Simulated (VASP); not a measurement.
A run of VASP 6.6.1 is set up as follows.

The input INCAR:

```
ALGO = Normal
EDIFF = 1E-6
ENCUT = 520
GGA = PS
GGA_COMPAT = F
ISIF = 2
ISMEAR = -1
ISYM = 0
LASPH = T
LCHARG = F
LREAL = Auto
LWAVE = F
NBANDS = 198
NELM = 120
PREC = Accurate
SIGMA = 0.05
```

The input KPOINTS:

```
Automatic mesh
0
Gamma
  1 1 1
  0.25 0.25 0.25
```

POSCAR

```
Al16Zn8O31
1.0
    8.0908070000      0.0000000000      0.0000000000
    0.0000000000      8.0908070000      0.0000000000
    0.0000000000      0.0000000000      8.0908070000
Zn Al O
8 16 31
Direct
    0.8725560000      0.3759030000      0.3737090000
    0.3757660000      0.8726200000      0.3737330000
    0.3757960000      0.3759020000      0.8770470000
    0.1264000000      0.1264970000      0.1234720000
    0.8756240000      0.8757080000      0.8737170000
    0.5923010000      0.5924420000      0.1571520000
    0.6262050000      0.1264020000      0.6237450000
    0.1263190000      0.6263030000      0.6237280000
    0.5018790000      0.9961810000      0.9998290000
    0.7511680000      0.2507110000      0.9985520000
    0.7499820000      0.9960330000      0.2478510000
    0.9960930000      0.5019590000      0.9998230000
    0.2505870000      0.7512680000      0.9985520000
    0.0015050000      0.0016010000      0.4977850000
    0.5036760000      0.5037660000      0.5027930000
    0.2525120000      0.2525960000      0.4972100000
    0.2470300000      0.5037440000      0.2460450000
    0.5036230000      0.2470070000      0.2460590000
    0.7512110000      0.7513210000      0.4990140000
    0.2518240000      0.0015960000      0.7481910000
    0.7499200000      0.5019670000      0.7534890000
    0.9959330000      0.7500510000      0.2478570000
    0.0015060000      0.2519110000      0.7481740000
    0.5018690000      0.7500170000      0.7534930000
    0.5140130000      0.0136340000      0.2358430000
    0.7376370000      0.2342020000      0.2347750000
    0.5149930000      0.2341630000      0.0120910000
    0.7371930000      0.0142060000      0.0125960000
    0.0136010000      0.5141020000      0.2358430000
    0.2340790000      0.7377670000      0.2347590000
    0.0140910000      0.7372860000      0.0126030000
    0.2340360000      0.5150990000      0.0120620000
    0.0158070000      0.0158970000      0.7340160000
    0.2387860000      0.2388650000      0.7328560000
    0.0168490000      0.2390170000      0.5108400000
    0.2389390000      0.0169380000      0.5108580000
    0.2701470000      0.2702310000      0.2598130000
    0.4904070000      0.2702110000      0.4795320000
    0.2701230000      0.4905180000      0.4795290000
    0.5139580000      0.5140590000      0.7362420000
    0.7369590000      0.7370690000      0.7354640000
    0.5149890000      0.7377540000      0.5155470000
    0.7376570000      0.5150790000      0.5155490000
    0.7609940000      0.7610730000      0.2633990000
    0.9867320000      0.9868330000      0.2618380000
    0.9874170000      0.7651560000      0.4849190000
    0.7650460000      0.9875150000      0.4849070000
    0.7652610000      0.2649860000      0.7623470000
    0.9864520000      0.4877700000      0.7630850000
    0.9873900000      0.2648170000      0.9846120000
    0.7609800000      0.4866340000      0.9887340000
    0.2648790000      0.7653690000      0.7623520000
    0.4876840000      0.9865380000      0.7631110000
    0.4865140000      0.7610310000      0.9887630000
    0.2647440000      0.9874870000      0.9846180000
```

Potentials or basis: VASP PAW PBE potentials, release 64 (Zn, Al, O).

Launch:

```bash
$ cat potpaw_PBE.64/Zn/POTCAR potpaw_PBE.64/Al/POTCAR potpaw_PBE.64/O/POTCAR > POTCAR
$ mpirun -np 1 vasp_std > vasp.out
```

Problem. Estimate the band gap on the k mesh.

Solution. 3.35 eV.

Problem. What does it give for the pressure?

Solution. -0.6 GPa.

Problem. Estimate the largest force.

Solution. 0.081 eV/Å.

Stress tensor (GPa, compression positive):
```
-0.63 -0.72  0.76
-0.72 -0.63  0.76
 0.76  0.76 -0.63
```

Caveat: the PAW data sets were made with another functional, which shifts forces and pressure a little.

Run time: the PBEsol single point behind this (55 atoms in its input) needed 24 min on one MPI rank of virtual AMD Turin. The host was shared, so the time is rough.
